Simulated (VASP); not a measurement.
**ScF3: single point with LDA**

The system is ScF3.

```
Sc F
1.0
     4.01245    0.00000    0.00000
     0.00000    4.01245    0.00000
     0.00000    0.00000    4.01245
Sc F
1 3
Direct
  0.00000 0.00000 0.00000
  0.50000 0.00000 0.00000
  0.00000 0.50000 0.00000
  0.00000 0.00000 0.50000
```

| Quantity | Value |
| --- | --- |
| Program | VASP 6.6.1 |
| Task | single point |
| Functional | LDA |
| Potentials or basis | VASP PAW LDA potentials, release 64 (Sc_sv, F) |
| Cutoff | 600 eV |
| k mesh | 4 × 4 × 4 |
| Occupations | gaussian, width 0.1 eV |
| Spin | no spin polarisation |
| Dipole correction | no |
| Further INCAR settings | ALGO = Normal; EDIFF = 1e-06; NBANDS = 24 |

| Property | Result |
| --- | --- |
| Pressure | -2.4 GPa |
| Band gap on the k mesh | 6.19 eV (least direct gap 6.72 eV) |

Levels at points of the mesh, in eV from the valence-band top:
| k point | band 14 | band 15 | band 16 | band 17 | band 18 | band 19 |
| --- | --- | --- | --- | --- | --- | --- |
| (0.00, 0.00, 0.00) | -0.53 | -0.53 | -0.53 | 6.19 | 6.19 | 6.19 |
| (0.50, 0.00, 0.00) | -0.71 | -0.54 | -0.54 | 6.23 | 7.11 | 7.11 |
| (0.50, 0.50, 0.00) | -0.96 | -0.96 | 0.00 | 7.15 | 7.15 | 7.79 |
| (0.50, 0.50, 0.50) | 0.00 | 0.00 | 0.00 | 7.84 | 7.84 | 7.84 |

Run time: 21 s on 1 thread of Intel Xeon 8481C (shared host), peak memory 0.16 GiB.

A k mesh can miss the band edges.
